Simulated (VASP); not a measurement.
Set up this calculation in VASP 6.6.1, as the native input.

```
Task                   : single point
Functional             : PBE
Potentials or basis    : VASP PAW PBE potentials, release 64 (Si)
Cutoff                 : 500 eV
k mesh                 : 1 × 1 × 1, shifted
Occupations            : gaussian, width 0.01 eV
Spin                   : no spin polarisation
Dipole correction      : no
Further INCAR settings : LREAL = Auto; ALGO = Normal; EDIFF = 1e-06; NBANDS = 86
```

The structure of Si lies in POSCAR:

```
Si
1.0
   -5.4700139500      5.4700139500      5.4700139500
    5.4700139500     -5.4700139500      5.4700139500
    5.4700139500      5.4700139500     -5.4700139500
Si
32
Direct
    0.0000000000      0.0000000000      0.2500000000
    0.0000000000      0.2500000000      0.0000000000
    0.0000000000      0.5000000000      0.7500000000
    0.0000000000      0.7500000000      0.5000000000
    0.2500000000      0.0000000000      0.0000000000
    0.2500000000      0.2500000000      0.7500000000
    0.2500000000      0.5000000000      0.5000000000
    0.2500000000      0.7500000000      0.2500000000
    0.5000000000      0.0000000000      0.7500000000
    0.5000000000      0.2500000000      0.5000000000
    0.5000000000      0.5000000000      0.2500000000
    0.5000000000      0.7500000000      0.0000000000
    0.7500000000      0.0000000000      0.5000000000
    0.7500000000      0.2500000000      0.2500000000
    0.7500000000      0.5000000000      0.0000000000
    0.7500000000      0.7500000000      0.7500000000
    0.0000000000      0.0000000000      0.5000000000
    0.0000000000      0.2500000000      0.2500000000
    0.0000000000      0.5000000000      0.0000000000
    0.0000000000      0.7500000000      0.7500000000
    0.2500000000      0.0000000000      0.2500000000
    0.2500000000      0.2500000000      0.0000000000
    0.2500000000      0.5000000000      0.7500000000
    0.2500000000      0.7500000000      0.5000000000
    0.5000000000      0.0000000000      0.0000000000
    0.5000000000      0.2500000000      0.7500000000
    0.5000000000      0.5000000000      0.5000000000
    0.5000000000      0.7500000000      0.2500000000
    0.7500000000      0.0000000000      0.7500000000
    0.7500000000      0.2500000000      0.5000000000
    0.7500000000      0.5000000000      0.2500000000
    0.7500000000      0.7500000000      0.0000000000
```

One way to write it, as run:

INCAR

```
SYSTEM = Si
  ALGO = Normal
  EDIFF = 1E-6
  ENCUT = 500
  GGA = PE
  GGA_COMPAT = .False.
  ISIF = 2
  ISMEAR = 0
  LASPH = .True.
  LCHARG = .False.
  LREAL = Auto
  LWAVE = .False.
  NBANDS = 86
  NELM = 120
  PREC = Accurate
  SIGMA = 0.01
```

KPOINTS

```
Automatic mesh
0
Gamma
  1 1 1
  0.25 0.25 0.25
```

Potentials or basis: VASP PAW PBE potentials, release 64 (Si).

Launch:

```console
$ cat potpaw_PBE.64/Si/POTCAR > POTCAR
$ mpirun -np 1 vasp_std > vasp.out
```

It gave:

- Pressure: 0.3 GPa
- Band gap on the k mesh: 2.28 eV

Caveat: the k points lie up to 0.81 Å⁻¹ apart; a shifted mesh leaves out Γ, where band edges can lie.

It took 100 s on 1 thread of Intel Xeon 8481C, with other jobs on the host, peak memory 0.64 GiB.
